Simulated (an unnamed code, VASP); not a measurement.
# Two plane-wave programs on RuICl

```
Ru Cl I
1.0
     3.69625    0.00000    0.00000
    -1.84813    3.20105    0.00000
     0.00000    0.00000   30.70228
Ru Cl I
1 1 1
Direct
  0.33333 0.66667 0.28869
  0.66667 0.33333 0.34602
  0.66667 0.33333 0.24471
```

Alike in both runs: task single point; functional r2SCAN; k mesh 12 × 12 × 1; no spin polarisation.

```csv
,VASP,unnamed code
version,VASP 6.6.1,unnamed code
potentials or method,"VASP PAW PBE potentials, release 64 (Ru_pv, Cl, I)","plane waves, PAW"
plane-wave cutoff (eV),520,500
occupations,"gaussian, width 0.01 eV",fixed
valence electrons in the cell,28,40
```

```tsv
	VASP	unnamed code	unnamed code less VASP
gap on the k mesh at the Fermi level (eV)	0.86	0.86	+0.002
rms of the force components (eV/Å)	0.016	0.000	-0.0158
```

VASP's potentials were made for PBE, not for r2SCAN. Atom by atom the forces differ by 0.016 eV/Å (rms over components). VASP's potentials hold 28 valence electrons a cell and the unnamed code's 40, so a difference there can come from the potentials and not from the codes.

Spin-orbit coupling is off throughout.

How long it took:

|  | VASP | unnamed code |
| --- | --- | --- |
| wall time | not given | 12 s |
| run on | 1 core | 4 threads |
| processor | Intel Xeon 6975P-C (Granite Rapids) | Arm Neoverse V2 |
| launch command | `mpirun -np 1 vasp_std > vasp.out` | `dft run input.yaml --threads 4 --pin off --max-ram 5529MiB --backend cpu --events-out ev --progress --plain --runs-dir out` |

Each run was timed once on a shared host, so it is rough. A time includes anything else that the run computed. The unnamed code was a development build. These times show the scale of the cost.
